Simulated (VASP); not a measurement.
# C (Fmmm) in VASP: a series of runs

Runs on C. Level: PBEsol+D3(BJ). Tasks: single point.

Program: VASP 6.6.1. These are calculated values, not measurements. Logs are shortened: lines on timing, memory, paths and dates and some standing lists are left out, and cuts for length are marked.

### 1 The cell of the first run

It takes space group Fmmm (No. 69, orthorhombic). The conventional cell has a = 2.452 Å, b = 4.244 Å, c = 7.044 Å, α = 90.00°, β = 90.00°, γ = 90.00°. C (site symmetry m2m) has 3 C at 1.41 to 1.42 Å within 1.9 Å.

### 2 Single point, PBEsol+D3(BJ) (9.16 Å³/atom)

The input, INCAR:

```
SYSTEM = C
  PREC = Accurate
  ENCUT = 520
  EDIFF = 1E-6
  ISMEAR = 0
  SIGMA = 0.03
  LREAL = .FALSE.
  LASPH = .TRUE.
  NELM = 60
  ALGO = Normal
  ISIF = 2
  LWAVE = .FALSE.
  LCHARG = .FALSE.
  GGA = PS
  IVDW = 12
  NBANDS = 11
```

The input, KPOINTS:

```
Automatic mesh
0
G
  18 18 18
  0 0 0
```

The input, POSCAR:

```
C
1.0
    0.0000000000      2.1218538482      3.5219665313
    1.2258637193      0.0000000000      3.5219665313
    1.2258637193      2.1218538482      0.0000000000
C
2
Direct
    0.1667066167      0.8332933833      0.1667066167
    0.8332933833      0.1667066167      0.8332933833
```

Potentials or basis: VASP PAW PBE potentials, release 64 (C).

Command:

```sh
cat potpaw_PBE.64/C/POTCAR > POTCAR
mpirun -np 1 vasp_std > vasp.out
```

OUTCAR:

```text
SYSTEM = C
   PREC = Accurate
   ENCUT = 520
   EDIFF = 1E-6
   ISMEAR = 0
   LREAL = .FALSE.
   LASPH = .TRUE.
   NELM = 60
   ISIF = 2
   GGA = PS
   IVDW = 12
 IVDW          = 12

 ion  position               nearest neighbor table
   1  0.167  0.833  0.167-   2 1.41   2 1.42   2 1.42
   2  0.833  0.167  0.833-   1 1.41   1 1.42   1 1.42

  LATTYP: Found a face centered orthorhombic cell.
 ALAT       =     2.4517274386
 B/A-ratio  =     1.7309051690
 C/A-ratio  =     2.8730489987

  Lattice vectors:

 A1 = (   0.0000000000,   2.1218538482,   3.5219665313)
 A2 = (   1.2258637193,   0.0000000000,   3.5219665313)
 A3 = (   1.2258637193,   2.1218538482,   0.0000000000)

Analysis of symmetry for initial positions (statically):
=====================================================================
 Subroutine PRICEL returns:
 Original cell was already a primitive cell.

 Routine SETGRP: Setting up the symmetry group for a
 face centered orthorhombic supercell.

 Subroutine GETGRP returns: Found  8 space group operations
 (whereof  8 operations were pure point group operations)
 out of a pool of  8 trial point group operations.

The static configuration has the point symmetry D_2h.

Analysis of symmetry for dynamics (positions and initial velocities):
=====================================================================
 Subroutine PRICEL returns:
 Original cell was already a primitive cell.

 Routine SETGRP: Setting up the symmetry group for a
 face centered orthorhombic supercell.

 Subroutine GETGRP returns: Found  8 space group operations
 (whereof  8 operations were pure point group operations)
 out of a pool of  8 trial point group operations.

The dynamic configuration has the point symmetry D_2h.

 Subroutine INISYM returns: Found  8 space group operations
 (whereof  8 operations are pure point group operations),
 and found     1 'primitive' translations

----------------------------------------------------------------------------------------

                                     Primitive cell

  volume of cell :      18.3220

  direct lattice vectors                    reciprocal lattice vectors
     0.000000000  2.121853848  3.521966531    -0.407875682  0.235642997  0.141966142
     1.225863719  0.000000000  3.521966531     0.407875682 -0.235642997  0.141966142
     1.225863719  2.121853848  0.000000000     0.407875682  0.235642997 -0.141966142

  length of vectors
     4.111752911  3.729207705  2.450511296     0.491980263  0.491980263  0.491980263

  position of ions in fractional coordinates (direct lattice)
     0.166706617  0.833293383  0.166706617
     0.833293383  0.166706617  0.833293383

  ion indices of the primitive-cell ions
   primitive index   ion index
                 1           1
                 2           2

----------------------------------------------------------------------------------------

 KPOINTS: Automatic mesh

Automatic generation of k-mesh.
 Grid dimensions read from file:
 generate k-points for:   18   18   18

 Generating k-lattice:

  Cartesian coordinates                     Fractional coordinates (reciprocal lattice)
    -0.022659760  0.013091278  0.007887008     0.055555556 -0.000000000  0.000000000
     0.022659760 -0.013091278  0.007887008    -0.000000000  0.055555556  0.000000000
     0.022659760  0.013091278 -0.007887008     0.000000000  0.000000000  0.055555556

  Length of vectors
     0.027332237  0.027332237  0.027332237

  Shift w.r.t. Gamma in fractional coordinates (k-lattice)
     0.000000000  0.000000000  0.000000000

 Subroutine IBZKPT returns following result:
 ===========================================

 Found    865 irreducible k-points:

 Following reciprocal coordinates:
            Coordinates               Weight
  0.000000  0.000000  0.000000      1.000000
  0.055556 -0.000000 -0.000000      8.000000
  0.111111 -0.000000 -0.000000      8.000000
  0.166667  0.000000  0.000000      8.000000
  0.222222  0.000000  0.000000      8.000000
  0.277778  0.000000  0.000000      8.000000
[... 16 lines left out ...]
 -0.277778  0.055556 -0.000000      8.000000
 -0.222222  0.055556  0.000000      8.000000
 [... further k-points ...]
   k-points           NKPTS =    865   k-points in BZ     NKDIM =    865   number of bands    NBANDS=     11
   number of dos      NEDOS =    301   number of ions     NIONS =      2
   total plane-waves  NPLWV =  16128
   dimension x,y,z NGX =    32 NGY =   28 NGZ =   18
   dimension x,y,z NGXF=    64 NGYF=   56 NGZF=   36
   ions per type =               2
   NGX,Y,Z   is equivalent  to a cutoff of  12.94, 12.48, 12.21 a.u.
   NGXF,Y,Z  is equivalent  to a cutoff of  25.88, 24.96, 24.42 a.u.
 SYSTEM =  C
   PREC   = accura    normal or accurate (medium, high low for compatibility)
   ISTART =      0    job   : 0-new  1-cont  2-samecut
   ICHARG =      2    charge: 1-file 2-atom 10-const
   ISPIN  =      1    spin polarized calculation?
   LNONCOLLINEAR =      F non collinear calculations
   LSORBIT =      F    spin-orbit coupling
   LASPH  =      T    aspherical Exc in radial PAW
   ENCUT  =  520.0 eV  38.22 Ry    6.18 a.u.   7.65  6.93  4.56*2*pi/ulx,y,z
   NELM   =     60;   NELMIN=  2; NELMDL= -5     # of ELM steps
   EDIFF  = 0.1E-05   stopping-criterion for ELM
   LREAL  =      F    real-space projection
   EDIFFG = 0.1E-04   stopping-criterion for IOM
   NSW    =      0    number of steps for IOM
   IBRION =     -1    ionic relax: 0-MD 1-quasi-New 2-CG
   NFREE  =      0    steps in history (QN), initial steepest desc. (CG)
   ISIF   =      2    stress and relaxation
   ISYM   =      2    0-nonsym 1-usesym 2-fastsym
   POTIM  = 0.5000    time-step for ionic-motion
   TEBEG  =    0.0;   TEEND  =   0.0 temperature during run
   PSTRESS=    0.0 pullay stress
   NELECT =       8.0000    total number of electrons
   NUPDOWN=      -1.0000    fix difference up-down
   EMIN   =  10.00;   EMAX   =-10.00  energy-range for DOS
   EFERMI =   0.00;   METHOD = LEGACY
   ISMEAR =     0;   SIGMA  =   0.03  broadening in eV -4-tet -1-fermi 0-gaus
   EFERMI_NEDOS =   21; number of points for ismear=-14 and -15
   IALGO  =     38    algorithm
   IMIX   =      4    mixing-type and parameters
     AMIX     =   0.40;   BMIX     =  1.00
     AMIX_MAG =   1.60;   BMIX_MAG =  1.00
  volume/ion in A,a.u.               =       9.16        61.82
  Fermi-wavevector in a.u.,A,eV,Ry     =   1.241978  2.346998 20.987110  1.542509
  Thomas-Fermi vector in A             =   2.376352
   LORBIT       =      0    0 simple, 1 ext, 2 COOP (PROOUT), +10 PAW based schemes
   GGA     = PS    functional components
   LHFCALC =     F    Hartree Fock is set to
   AEXX    =    0.0000 exact exchange contribution
   IVDW    =    12    specifies the selected vdW correction
   LEPSILON=     F    determine dielectric tensor
   LRPA    =     F    only Hartree local field effects (RPA)
 non-spin polarized calculation
 Gauss-broadening in eV      SIGMA  =   0.03
  energy-cutoff  :      520.00
  volume of cell :       18.32
 maximum number of plane-waves:       510
   NGX = 15   NGY = 13   NGZ =  9

 number of electron       8.0000000 magnetization

 Free energy of the ion-electron system (eV)
  ---------------------------------------------------
  ext. energy  EPLUGINS =         0.00000000
  ---------------------------------------------------
  free energy    TOTEN  =       -19.28529498 eV

  energy without entropy =      -19.28528624  energy(sigma->0) =      -19.28529061

 E-fermi :   4.2868     XC(G=0): -10.2378

 val. band max:        4.2570893734   @ k =  -0.2778   0.0556   0.3333
 cond. band min:       4.3164472040   @ k =  -0.2222   0.1111   0.3333
 fundamental gap:      0.0593578306
 Fermi energy:         4.2867667858

 k-point     1 :       0.0000    0.0000    0.0000
  band No.  band energies     occupation
      1     -15.4263      2.00000
      2      -2.6529      2.00000
      3       1.3152      2.00000
      4       1.3171      2.00000
      5       7.9252      0.00000
      6      12.7043      0.00000
      7      12.7474      0.00000
      8      15.9327      0.00000
      9      17.3794      0.00000
     10      26.8149      0.00000
     11      28.1218      0.00000

 k-point     2 :       0.0556   -0.0000   -0.0000
  band No.  band energies     occupation
      1     -15.3505      2.00000
      2      -2.5813      2.00000
      3       1.0188      2.00000
      4       1.1550      2.00000
      5       8.0496      0.00000
      6      12.7752      0.00000
      7      13.0392      0.00000
      8      15.6577      0.00000
      9      17.5095      0.00000
     10      27.0690      0.00000
     11      27.7870      0.00000

 k-point     3 :       0.1111   -0.0000   -0.0000
  band No.  band energies     occupation
      1     -15.1237      2.00000
      2      -2.3663      2.00000
      3       0.1994      2.00000
      4       0.7286      2.00000
      5       8.4213      0.00000
      6      12.8241      0.00000
      7      13.9457      0.00000
      8      14.8783      0.00000
      9      17.9281      0.00000
     10      26.6688      0.00000
     11      27.7793      0.00000

 k-point     4 :       0.1667    0.0000    0.0000
  band No.  band energies     occupation
      1     -14.7471      2.00000
      2      -2.0076      2.00000
      3      -0.9801      2.00000
      4       0.1561      2.00000
      5       9.0342      0.00000
      6      12.7757      0.00000
      7      13.7052      0.00000
      8      15.3070      0.00000
      9      18.6468      0.00000
     10      25.1541      0.00000
     11      28.6978      0.00000

 k-point     5 :       0.2222    0.0000    0.0000
  band No.  band energies     occupation
      1     -14.2235      2.00000
      2      -2.3641      2.00000
      3      -1.5063      2.00000
      4      -0.4512      2.00000
      5       9.8711      0.00000
      6      12.2760      0.00000
      7      12.6239      0.00000
      8      16.9847      0.00000
      9      19.5761      0.00000
     10      23.7009      0.00000
     11      28.3983      0.00000
[... 211 lines left out ...]
 k-point    21 :      -0.3889    0.0556   -0.0000
  band No.  band energies     occupation
      1     -10.8049      2.00000
      2      -8.1044      2.00000
      3      -2.0632      2.00000
      4       1.6434      2.00000
      5       6.3467      0.00000
      6      11.8708      0.00000
      7      14.6516      0.00000
      8      18.7352      0.00000
      9      23.0565      0.00000
     10      24.0131      0.00000
     11      26.0459      0.00000

 k-point    22 :      -0.3333    0.0556   -0.0000
  band No.  band energies     occupation
      1     -11.8414      2.00000
      2      -6.7550      2.00000
      3      -1.8447      2.00000
      4       0.9142      2.00000
      5       7.5146      0.00000
      6      11.9573      0.00000
      7      13.1529      0.00000
      8      19.8467      0.00000
      9      22.6113      0.00000
     10      22.7974      0.00000
     11      26.3224      0.00000

 k-point    23 :      -0.2778    0.0556   -0.0000
  band No.  band energies     occupation
      1     -12.7736      2.00000
      2      -5.3130      2.00000
      3      -1.4902      2.00000
      4       0.0855      2.00000
      5       9.0054      0.00000
      6      11.6269      0.00000
      7      12.2766      0.00000
      8      20.7622      0.00000
      9      20.8362      0.00000
     10      22.0993      0.00000
     11      26.8419      0.00000

 k-point    24 :      -0.2222    0.0556    0.0000
  band No.  band energies     occupation
      1     -13.5762      2.00000
      2      -3.8298      2.00000
      3      -1.0161      2.00000
      4      -0.6888      2.00000
      5      10.3913      0.00000
      6      10.7269      0.00000
      7      12.4205      0.00000
      8      18.8574      0.00000
      9      20.6380      0.00000
     10      22.3613      0.00000
     11      27.5633      0.00000

 [... further k-points ...]

------------------------ aborting loop because EDIFF is reached ----------------------------------------

 Edisp (eV)   -0.20971

 E8    (eV) :    -0.1019

  FORCE on cell =-STRESS in cart. coord.  units (eV):
  Direction    XX          YY          ZZ          XY          YZ          ZX
  --------------------------------------------------------------------------------------
  -------------------------------------------------------------------------------------
  Total       0.54594     0.57301    -0.17611     0.00000     0.00000     0.00000
  in kB      47.73990    50.10706   -15.40013     0.00000     0.00000     0.00000
  external pressure =       27.48 kB  Pullay stress =        0.00 kB

 VOLUME and BASIS-vectors are now :
 -----------------------------------------------------------------------------
  energy-cutoff  :      520.00
  volume of cell :       18.32
      direct lattice vectors                 reciprocal lattice vectors
     0.000000000  2.121853848  3.521966531    -0.407875682  0.235642997  0.141966142
     1.225863719  0.000000000  3.521966531     0.407875682 -0.235642997  0.141966142
     1.225863719  2.121853848  0.000000000     0.407875682  0.235642997 -0.141966142

 POSITION                                       TOTAL-FORCE (eV/Angst)
 -----------------------------------------------------------------------------------
      1.22586      0.70745      3.52197         0.000000     -0.005328      0.000000
      1.22586      3.53625      3.52197         0.000000      0.005328      0.000000
 -----------------------------------------------------------------------------------
    total drift:                                0.000000      0.000000     -0.000000

  FREE ENERGIE OF THE ION-ELECTRON SYSTEM (eV)
  ---------------------------------------------------
  free  energy   TOTEN  =       -19.4950073788 eV

  energy  without entropy=      -19.4949986405  energy(sigma->0) =      -19.49500301
```

Wall time 1.9 min (1 thread of Intel Xeon Platinum 8488C (Sapphire Rapids), shared host); peak memory 0.26 GiB.

Results:

```yaml
Free_energy: -19.4950 eV
Pressure: 2.7 GPa
Largest_force: 0.005 eV/Å
Dispersion_energy_per_atom: -0.105 eV
```

Forces on the atoms (eV/Å):
```
C    0.000 -0.005  0.000
C    0.000  0.005  0.000
```

Stress tensor (GPa, compression positive):
```
 4.77  0.00  0.00
 0.00  5.01  0.00
 0.00  0.00 -1.54
```

Caveat: the stress differs along the axes, from -2 to 5 GPa; the PAW data sets were made with another functional, which shifts forces and pressure a little.

### 3 Single point, PBEsol+D3(BJ) (9.16 Å³/atom)

The input, INCAR:

```
SYSTEM = C
  ALGO = Normal
  EDIFF = 1E-6
  ENCUT = 520
  GGA = PS
  ISIF = 2
  ISMEAR = 0
  IVDW = 12
  LASPH = .TRUE.
  LCHARG = .FALSE.
  LREAL = .FALSE.
  LWAVE = .FALSE.
  NBANDS = 11
  NELM = 100
  PREC = Accurate
  SIGMA = 0.03
```

The input, KPOINTS:

```
k-points
0
G
  18 18 18
  0 0 0
```

The input, POSCAR:

```
C
1.0
    0.0000000000      2.0793477763      3.6674305082
    1.2013065843      0.0000000000      3.6674305082
    1.2013065843      2.0793477763      0.0000000000
C
2
Direct
    0.1667066167      0.8332933833      0.1667066167
    0.8332933833      0.1667066167      0.8332933833
```

Potentials or basis: VASP PAW PBE potentials, release 64 (C).

Command:

```sh
cat potpaw_PBE.64/C/POTCAR > POTCAR
mpirun -np 1 vasp_std > vasp.out
```

It took 2.3 min on 1 thread of Intel Xeon Platinum 8488C (Sapphire Rapids), shared host; peak memory 0.26 GiB.

The run converged. Its results:

* Free energy: -19.4015 eV
* Pressure: 20.8 GPa
* Largest force: 0.006 eV/Å
* Dispersion energy per atom: -0.099 eV

Forces on the atoms (eV/Å):
```
C    0.000 -0.006  0.000
C    0.000  0.006  0.000
```

Stress tensor (GPa, compression positive):
```
32.08  0.00  0.00
 0.00 32.45  0.00
 0.00  0.00 -2.01
```

Caveat: the stress differs along the axes, from -2 to 32 GPa; the PAW data sets were made with another functional, which shifts forces and pressure a little.

### 4 Single point, PBEsol+D3(BJ) (9.16 Å³/atom)

The input, INCAR:

```
ALGO = Normal ; EDIFF = 1E-6
ENCUT = 520 ; GGA = PS
ISIF = 2 ; ISMEAR = 0
IVDW = 12 ; LASPH = T
LCHARG = T ; LELF = T
LREAL = F ; LVHAR = T
LWAVE = F ; NBANDS = 11
NELM = 80 ; PREC = Accurate
SIGMA = 0.03
```

The input, KPOINTS:

```
k-points
0
Gamma
  18 18 18
```

The input, POSCAR:

```
C
1.0
    0.0000000000      2.1651688962      3.3824594497
    1.2508882260      0.0000000000      3.3824594497
    1.2508882260      2.1651688962      0.0000000000
C
2
Direct
    0.1667066167      0.8332933833      0.1667066167
    0.8332933833      0.1667066167      0.8332933833
```

Command:

```sh
cat potpaw_PBE.64/C/POTCAR > POTCAR
mpirun -np 1 vasp_std > vasp.out
```

Wall time 2.8 min (1 thread of Intel Xeon Platinum 8488C (Sapphire Rapids), shared host); peak memory 0.26 GiB.

Results (log left out):

| Item | Value |
| --- | --- |
| Free energy | -19.4646 eV |
| Pressure | -13.4 GPa |
| Largest force | 0.004 eV/Å |
| Dispersion energy per atom | -0.108 eV |

Forces in eV/Å, atoms in the order of the input:
```
C    0.000 -0.004  0.000
C    0.000  0.004  0.000
```

Stress tensor (GPa, compression positive):
```
-19.84   0.00   0.00
  0.00 -19.79   0.00
  0.00   0.00  -0.54
```

Caveat: the stress differs along the axes, from -20 to -1 GPa; the PAW data sets were made with another functional, which shifts forces and pressure a little.

### 5 The runs side by side

| cell | pressure (GPa) | largest force (eV/Å) |
| --- | --- | --- |
| a = 4.112, b = 3.729, c = 2.451 Å, angles 80.5, 63.5, 36.0°, 2 atoms | 2.7 | 0.01 |
| a = 4.216, b = 3.859, c = 2.401 Å, angles 81.0, 64.7, 34.2°, 2 atoms | 20.8 | 0.01 |
| a = 4.016, b = 3.606, c = 2.501 Å, angles 80.0, 62.2, 37.8°, 2 atoms | -13.4 | - |

Alike in all rows: task single point; level PBEsol+D3(BJ); potentials or basis VASP PAW PBE potentials, release 64 (C); no spin polarisation; k mesh 18 × 18 × 18; cutoff (eV) 520; smearing gaussian 0.03 eV.

Caveats: the PAW data sets were made with another functional, which shifts forces and pressure a little; the stress differs along the axes, from -2 to 5 GPa (at least some runs); the stress differs along the axes, from -2 to 32 GPa (at least some runs); the stress differs along the axes, from -20 to -1 GPa (at least some runs).

Total energies depend on the potentials used, so only differences within one code and one set of settings carry meaning.
